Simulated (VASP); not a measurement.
# HoNbTe3 (P4/mmm) in VASP: relaxation of cell and atoms with PBE

Aim: the relaxation of cell and atoms of HoNbTe3 with PBE.

All numbers are computed with VASP 6.6.1; they aren't measurements. Logs are shortened: lines on timing, memory, paths and dates and some standing lists are left out, and cuts for length are marked.

## 1. The cell of the first run

The structure is tetragonal, space group P4/mmm (No. 123). The conventional cell has a = 3.905 Å, b = 3.905 Å, c = 9.603 Å, α = 90.00°, β = 90.00°, γ = 90.00°. Within 3.6 Å of Ho (site symmetry 4/mmm) lie 6 Te at 2.76 to 3.19 Å. Nb (site symmetry 4/mmm) has 8 Te at 3.20 Å and 4 Nb at 3.91 Å within 4.2 Å. Within 4.3 Å of Te (site symmetry 4mm) lie 1 Ho at 3.19 Å and 4 Nb at 3.20 Å and 9 Te at 3.22 to 4.22 Å. Te (site symmetry 4/mmm) has 4 Ho at 2.76 Å within 3.6 Å.

The cell was generated, and may not be a known phase.

## 2. Relaxation of cell and atoms, PBE, collinear spin

INCAR

```
PREC     = Accurate       # precision mode
ENCUT    = 500            # plane-wave cutoff, eV
EDIFF    = 1E-7           # SCF threshold, eV
ISMEAR   = 0              # smearing method
SIGMA    = 0.1            # smearing width, eV
LREAL    = False          # projectors in reciprocal space
LASPH    = True           # aspherical terms in the spheres
NELM     = 200            # most SCF steps
ALGO     = Normal         # electronic algorithm
ISIF     = 3              # what is computed and relaxed
LWAVE    = False          # write WAVECAR
LCHARG   = False          # write CHGCAR
ISPIN    = 2              # spin polarisation
MAGMOM   = 0 1.17 0 0 0   # initial moments
LORBIT   = 11             # projections on sites
LMAXMIX  = 6              # l up to which the mixer works
GGA      = PE             # functional
IBRION   = 2              # ionic algorithm
NSW      = 100            # ionic steps
EDIFFG   = -0.01          # ionic threshold
GGA_COMPAT= False        
NELMIN   = 4            
KPAR     = 4
```

KPOINTS

```
Automatic mesh
0
Gamma
  10 10 4
```

POSCAR

```
HoNbTe3
1.0
    3.9050015922      0.0000000000      0.0000000000
    0.0000000000      3.9050015922      0.0000000000
    0.0000000000      0.0000000000      9.6025127096
Ho Nb Te
1 1 3
Direct
    0.5000000000      0.5000000000      0.0000000000
    0.0000000000      0.0000000000      0.5000000000
    0.5000000000      0.5000000000      0.3324792162
    0.5000000000      0.5000000000      0.6675207838
    0.0000000000      0.0000000000      0.0000000000
```

Potentials or basis: VASP PAW PBE potentials, release 64 (Ho_3, Nb_sv, Te), 4f in core.

Started as:

```console
$ cat potpaw_PBE.64/Ho_3/POTCAR potpaw_PBE.64/Nb_sv/POTCAR potpaw_PBE.64/Te/POTCAR > POTCAR
$ mpirun -np 4 vasp_std > vasp.out
```

OUTCAR:

```text
PREC = Accurate
   ENCUT = 500
   EDIFF = 1E-7
   ISMEAR = 0
   LREAL = False
   LASPH = True
   NELM = 200
   ISIF = 3
   ISPIN = 2
   LORBIT = 11
   GGA = PE
   IBRION = 2
   NSW = 100
   EDIFFG = -0.01
   NELMIN = 4

 ion  position               nearest neighbor table
   1  0.500  0.500  0.000-   5 2.76   5 2.76   5 2.76   5 2.76   3 3.19   4 3.19
   2  0.000  0.000  0.500-   3 3.20   4 3.20   3 3.20   4 3.20   3 3.20   4 3.20   3 3.20   4 3.20

   3  0.500  0.500  0.332-   1 3.19   2 3.20   2 3.20   2 3.20   2 3.20   4 3.22
   4  0.500  0.500  0.668-   1 3.19   2 3.20   2 3.20   2 3.20   2 3.20   3 3.22
   5  0.000  0.000  0.000-   1 2.76   1 2.76   1 2.76   1 2.76

  LATTYP: Found a simple tetragonal cell.
 ALAT       =     3.9050015922
 C/A-ratio  =     2.4590291407

  Lattice vectors:

 A1 = (   3.9050015922,   0.0000000000,   0.0000000000)
 A2 = (   0.0000000000,   3.9050015922,   0.0000000000)
 A3 = (   0.0000000000,   0.0000000000,   9.6025127096)

Analysis of symmetry for initial positions (statically):
=====================================================================
 Subroutine PRICEL returns:
 Original cell was already a primitive cell.

 Routine SETGRP: Setting up the symmetry group for a
 simple tetragonal supercell.

 Subroutine GETGRP returns: Found 16 space group operations
 (whereof 16 operations were pure point group operations)
 out of a pool of 16 trial point group operations.

The static configuration has the point symmetry D_4h.

Analysis of symmetry for dynamics (positions and initial velocities):
=====================================================================
 Subroutine PRICEL returns:
 Original cell was already a primitive cell.

 Routine SETGRP: Setting up the symmetry group for a
 simple tetragonal supercell.

 Subroutine GETGRP returns: Found 16 space group operations
 (whereof 16 operations were pure point group operations)
 out of a pool of 16 trial point group operations.

The dynamic configuration has the point symmetry D_4h.

Analysis of structural, dynamic, and magnetic symmetry:
=====================================================================
 Subroutine PRICEL returns:
 Original cell was already a primitive cell.

 Routine SETGRP: Setting up the symmetry group for a
 simple tetragonal supercell.

 Subroutine GETGRP returns: Found 16 space group operations
 (whereof 16 operations were pure point group operations)
 out of a pool of 16 trial point group operations.

The overall configuration has the point symmetry D_4h.

 Subroutine INISYM returns: Found 16 space group operations
 (whereof 16 operations are pure point group operations),
 and found     1 'primitive' translations

----------------------------------------------------------------------------------------

                                     Primitive cell

  volume of cell :     146.4291

  direct lattice vectors                    reciprocal lattice vectors
     3.905001592  0.000000000  0.000000000     0.256081842  0.000000000  0.000000000
     0.000000000  3.905001592  0.000000000     0.000000000  0.256081842  0.000000000
     0.000000000  0.000000000  9.602512710     0.000000000  0.000000000  0.104139409

  length of vectors
     3.905001592  3.905001592  9.602512710     0.256081842  0.256081842  0.104139409

  position of ions in fractional coordinates (direct lattice)
     0.500000000  0.500000000  0.000000000
     0.000000000  0.000000000  0.500000000
     0.500000000  0.500000000  0.332479216
     0.500000000  0.500000000  0.667520784
     0.000000000  0.000000000  0.000000000

  ion indices of the primitive-cell ions
   primitive index   ion index
                 1           1
                 2           2
                 3           3
                 4           4
                 5           5

----------------------------------------------------------------------------------------

 KPOINTS: Automatic mesh

Automatic generation of k-mesh.
 Grid dimensions read from file:
 generate k-points for:   10   10    4

 Generating k-lattice:

  Cartesian coordinates                     Fractional coordinates (reciprocal lattice)
     0.025608184  0.000000000  0.000000000     0.100000000  0.000000000  0.000000000
     0.000000000  0.025608184  0.000000000     0.000000000  0.100000000  0.000000000
     0.000000000  0.000000000  0.026034852     0.000000000  0.000000000  0.250000000

  Length of vectors
     0.025608184  0.025608184  0.026034852

  Shift w.r.t. Gamma in fractional coordinates (k-lattice)
     0.000000000  0.000000000  0.000000000

 Subroutine IBZKPT returns following result:
 ===========================================

 Found     63 irreducible k-points:

 Following reciprocal coordinates:
            Coordinates               Weight
  0.000000  0.000000  0.000000      1.000000
  0.100000  0.000000  0.000000      4.000000
  0.200000  0.000000  0.000000      4.000000
  0.300000  0.000000  0.000000      4.000000
  0.400000  0.000000  0.000000      4.000000
  0.500000  0.000000  0.000000      2.000000
[... 16 lines left out ...]
  0.100000  0.000000  0.250000      8.000000
  0.200000  0.000000  0.250000      8.000000
 [... further k-points ...]
   k-points           NKPTS =     63   k-points in BZ     NKDIM =     63   number of bands    NBANDS=     25
   number of dos      NEDOS =    301   number of ions     NIONS =      5
   total plane-waves  NPLWV =  54880
   dimension x,y,z NGX =    28 NGY =   28 NGZ =   70
   dimension x,y,z NGXF=    56 NGYF=   56 NGZF=  140
   ions per type =               1   1   3
   NGX,Y,Z   is equivalent  to a cutoff of  11.92, 11.92, 12.12 a.u.
   NGXF,Y,Z  is equivalent  to a cutoff of  23.84, 23.84, 24.24 a.u.
 SYSTEM =  unknown system
   PREC   = accura    normal or accurate (medium, high low for compatibility)
   ISTART =      0    job   : 0-new  1-cont  2-samecut
   ICHARG =      2    charge: 1-file 2-atom 10-const
   ISPIN  =      2    spin polarized calculation?
   LNONCOLLINEAR =      F non collinear calculations
   LSORBIT =      F    spin-orbit coupling
   LASPH  =      T    aspherical Exc in radial PAW
   ENCUT  =  500.0 eV  36.75 Ry    6.06 a.u.   7.12  7.12 17.51*2*pi/ulx,y,z
   NELM   =    200;   NELMIN=  4; NELMDL= -5     # of ELM steps
   EDIFF  = 0.1E-06   stopping-criterion for ELM
   LREAL  =      F    real-space projection
   EDIFFG = -.1E-01   stopping-criterion for IOM
   NSW    =    100    number of steps for IOM
   IBRION =      2    ionic relax: 0-MD 1-quasi-New 2-CG
   NFREE  =      1    steps in history (QN), initial steepest desc. (CG)
   ISIF   =      3    stress and relaxation
   ISYM   =      2    0-nonsym 1-usesym 2-fastsym
   POTIM  = 0.5000    time-step for ionic-motion
   TEBEG  =    0.0;   TEEND  =   0.0 temperature during run
   PSTRESS=    0.0 pullay stress
   NELECT =      40.0000    total number of electrons
   NUPDOWN=      -1.0000    fix difference up-down
   EMIN   =  10.00;   EMAX   =-10.00  energy-range for DOS
   EFERMI =   0.00;   METHOD = LEGACY
   ISMEAR =     0;   SIGMA  =   0.10  broadening in eV -4-tet -1-fermi 0-gaus
   EFERMI_NEDOS =   21; number of points for ismear=-14 and -15
   IALGO  =     38    algorithm
   IMIX   =      4    mixing-type and parameters
     AMIX     =   0.40;   BMIX     =  1.00
     AMIX_MAG =   1.60;   BMIX_MAG =  1.00
  volume/ion in A,a.u.               =      29.29       197.63
  Fermi-wavevector in a.u.,A,eV,Ry     =   1.062231  2.007326 15.351931  1.128335
  Thomas-Fermi vector in A             =   2.197675
   LORBIT       =     11    0 simple, 1 ext, 2 COOP (PROOUT), +10 PAW based schemes
   GGA     = PE    functional components
   LHFCALC =     F    Hartree Fock is set to
   AEXX    =    0.0000 exact exchange contribution
   IVDW    =     0    specifies the selected vdW correction
   LEPSILON=     F    determine dielectric tensor
   LRPA    =     F    only Hartree local field effects (RPA)
 conjugate gradient relaxation of ions
 spin polarized calculation
 Gauss-broadening in eV      SIGMA  =   0.10
  energy-cutoff  :      500.00
  volume of cell :      146.43
 maximum number of plane-waves:      3772
   NGX = 15   NGY = 15   NGZ = 35

--------------------------------------- Ionic step        1  -------------------------------------------

 number of electron      39.9999998 magnetization       0.6303948

 Free energy of the ion-electron system (eV)
  ---------------------------------------------------
  ext. energy  EPLUGINS =         0.00000000
  ---------------------------------------------------
  free energy    TOTEN  =       -25.82831501 eV

  energy without entropy =      -25.81519683  energy(sigma->0) =      -25.82175592

------------------------ aborting loop because EDIFF is reached ----------------------------------------

  FORCE on cell =-STRESS in cart. coord.  units (eV):
  Direction    XX          YY          ZZ          XY          YZ          ZX
  --------------------------------------------------------------------------------------
  -------------------------------------------------------------------------------------
  Total        0.8626648      0.8626648      0.0888123      0.0000000      0.0000000     -0.0000000
  in kB        9.4389858      9.4389858      0.9717541      0.0000000      0.0000000     -0.0000000
  external PRESSURE =       6.6165752 kB  Pullay stress =       0.0000000 kB
[... 102 lines left out ...]
  energy  without entropy=      -25.8201304086  energy(sigma->0) =      -25.82643011

--------------------------------------- Ionic step        4  -------------------------------------------

 number of electron      40.0000002 magnetization       0.6738613

 Free energy of the ion-electron system (eV)
  ---------------------------------------------------
  ext. energy  EPLUGINS =         0.00000000
  ---------------------------------------------------
  free energy    TOTEN  =       -25.83276443 eV

  energy without entropy =      -25.82020195  energy(sigma->0) =      -25.82648319

 E-fermi :   6.4397     XC(G=0):  -9.7360

 val. band max:        6.4362863138   @ k =   0.5000   0.2000   0.2500
 cond. band min:       6.4496198497   @ k =   0.2000   0.0000   0.5000
 fundamental gap:      0.0133335359
 Fermi energy:         6.4396613881

 spin component 1

 k-point     1 :       0.0000    0.0000    0.0000
  band No.  band energies     occupation
      1     -49.7338      1.00000
      2     -25.7724      1.00000
      3     -25.7287      1.00000
      4     -25.7287      1.00000
      5     -18.1102      1.00000
      6     -18.1102      1.00000
[... 661 lines left out ...]
     24       7.6980      0.00000
     25       7.9123      0.00000

 [... further k-points ...]

 spin component 2

 k-point     1 :       0.0000    0.0000    0.0000
  band No.  band energies     occupation
      1     -49.3536      1.00000
      2     -25.4215      1.00000
      3     -25.4215      1.00000
      4     -25.0838      1.00000
      5     -18.1080      1.00000
      6     -18.1080      1.00000
[... 695 lines left out ...]
  FREE ENERGIE OF THE ION-ELECTRON SYSTEM (eV)
  ---------------------------------------------------
  free  energy   TOTEN  =       -25.8327644264 eV

  energy  without entropy=      -25.8202019502  energy(sigma->0) =      -25.82648319

 reached required accuracy - stopping structural energy minimisation

 total charge

# of ion       s       p       d       tot
------------------------------------------
    1        0.368   6.804   1.394   8.565
    2        2.101   5.932   2.345  10.378
    3        1.371   1.942   0.033   3.346
    4        1.371   1.942   0.033   3.346
    5        1.358   2.248   0.032   3.638
--------------------------------------------------
tot          6.568  18.867   3.838  29.274

 magnetization (x)

# of ion       s       p       d       tot
------------------------------------------
    1        0.001   0.001   0.005   0.007
    2        0.012   0.004   0.548   0.564
    3       -0.002  -0.047   0.003  -0.046
    4       -0.002  -0.047   0.003  -0.046
    5       -0.000  -0.001   0.000  -0.001
--------------------------------------------------
tot          0.009  -0.090   0.558   0.478
```

Wall time 3.8 min (4 MPI ranks of Intel Xeon 6975P-C (Granite Rapids), shared host); peak memory 0.54 GiB.

What came out:

```yaml
Free_energy: -25.8328 eV
Relaxed_volume: 29.58 Å³/atom
Relaxed_cell: a = 3.925 Å, b = 3.925 Å, c = 9.600 Å, α = 90.00°, β = 90.00°, γ = 90.00°
Space_group_after_relaxing_to_0.1_Å: P4/mmm (No. 123)
Energy_gained_by_relaxing: 0.9 meV/atom
Ionic_steps: 4
Pressure_after_relaxing: 0.0 GPa
Largest_force_after_relaxing: 0.008 eV/Å
Net_moment: 0.67 μB per cell
Site_moments: Ho +0.01; Nb +0.56; Te -0.05, -0.00 (each value once) μB
Valence_electrons_inside_the_program's_atomic_spheres: Ho 8.56; Nb 10.38; Te 3.35, 3.64 (each value once)
```

Forces in eV/Å, atoms in the order of the input:
```
Ho   0.000  0.000  0.000
Nb   0.000  0.000  0.000
Te   0.000  0.000 -0.008
Te   0.000  0.000  0.008
Te   0.000  0.000  0.000
```

Step by step:
```tsv
step	energy change (eV)	largest force (eV/Å)	pressure (GPa)	volume (Å³)
1	0.0000	0.0217	0.66	146.43
2	-0.0027	0.0063	-0.44	149.00
3	-0.0044	0.0040	-0.03	148.01
4	-0.0044	0.0077	0.00	147.92
```

Final structure:
```
CELL_PARAMETERS angstrom
3.92526 0.00000 0.00000
0.00000 3.92526 0.00000
0.00000 0.00000 9.60039
ATOMIC_POSITIONS crystal
Ho 0.50000 0.50000 0.00000
Nb 0.00000 0.00000 0.50000
Te 0.50000 0.50000 0.33239
Te 0.50000 0.50000 0.66761
Te 0.00000 0.00000 0.00000
```

Levels at points of the mesh, in eV from the Fermi level:
Spin up:
```tsv
k point	band 16	band 17	band 18	band 19	band 20	band 21	band 22	band 23	band 24	band 25
(0.00, 0.00, 0.00)	-1.61	-1.61	-1.32	-0.98	-0.98	-0.56	-0.05	-0.04	1.47	1.47
(0.50, 0.00, 0.00)	-2.42	-2.24	-1.56	-1.14	-0.13	0.01	0.71	1.11	2.15	2.83
(0.50, 0.50, 0.00)	-3.22	-3.22	-2.08	-0.74	-0.04	-0.02	-0.02	0.96	1.26	1.68
(0.00, 0.00, 0.50)	-1.67	-1.33	-1.29	-1.29	-1.28	-1.28	-0.34	-0.05	1.63	2.13
(0.50, 0.00, 0.50)	-3.29	-2.43	-2.02	-0.92	-0.13	0.17	0.74	0.87	1.65	3.04
(0.50, 0.50, 0.50)	-3.21	-3.21	-2.19	-1.19	-0.46	0.17	0.17	0.96	1.69	1.79
```
Spin down:
| k point | band 18 | band 19 | band 20 | band 21 | band 22 | band 23 |
| --- | --- | --- | --- | --- | --- | --- |
| (0.00, 0.00, 0.00) | -1.31 | -1.00 | -1.00 | -0.05 | 0.36 | 0.44 |
| (0.50, 0.00, 0.00) | -1.48 | -0.49 | -0.05 | 0.24 | 1.21 | 1.31 |
| (0.50, 0.50, 0.00) | -2.07 | -0.08 | 0.04 | 0.04 | 0.31 | 1.16 |
| (0.00, 0.00, 0.50) | -1.31 | -1.31 | -1.21 | -1.21 | 0.36 | 0.75 |
| (0.50, 0.00, 0.50) | -1.97 | -0.19 | 0.11 | 0.24 | 1.12 | 1.21 |
| (0.50, 0.50, 0.50) | -2.12 | -1.21 | 0.17 | 0.17 | 0.59 | 1.16 |

Caveat: the magnetic or orbital state may not be the lowest; spin-orbit coupling is left out, which moves the levels of the heavy elements; the 4f electrons are frozen in the core, so they carry no moment and show no levels.
